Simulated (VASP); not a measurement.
Set up this calculation in VASP 6.6.1, as the native input.

```yaml
Task: single point
Functional: PBE
Potentials_or_basis: VASP PAW PBE potentials, release 64 (Ca_sv, O)
Cutoff: 600 eV
k_mesh: 8 × 8 × 8
Occupations: gaussian, width 0.02 eV
Spin: no spin polarisation
Dipole_correction: no
Further_INCAR_settings: ALGO = Normal; EDIFF = 1e-06; NBANDS = 15
```

The structure of CaO lies in POSCAR:

```
CaO
1.0
    0.0000000000      2.4153930802      2.4153930802
    2.4153930802      0.0000000000      2.4153930802
    2.4153930802      2.4153930802      0.0000000000
Ca O
1 1
Direct
    0.0000000000      0.0000000000      0.0000000000
    0.5000000000      0.5000000000      0.5000000000
```

One way to write it, as run:

INCAR

```
SYSTEM = CaO
ALGO = Normal
EDIFF = 1E-6
ENCUT = 600
GGA = PE
GGA_COMPAT = .False.
ISIF = 2
ISMEAR = 0
LASPH = .True.
LCHARG = .False.
LREAL = .False.
LWAVE = .False.
NBANDS = 15
NELM = 120
PREC = Accurate
SIGMA = 0.02
```

KPOINTS

```
k-points
0
Gamma
  8 8 8
  0 0 0
```

Potentials or basis: VASP PAW PBE potentials, release 64 (Ca_sv, O).

Command:

```sh
$ cat potpaw_PBE.64/Ca_sv/POTCAR potpaw_PBE.64/O/POTCAR > POTCAR
$ mpirun -np 1 vasp_std > vasp.out
```

Results of the run:

* Pressure: 0.4 GPa
* Band gap on the k mesh: 3.64 eV (least direct gap 4.02 eV)

Wall time 19 s on 1 thread of Intel(R) Xeon(R) Processor (Emerald Rapids) (shared host), peak memory 0.16 GiB.
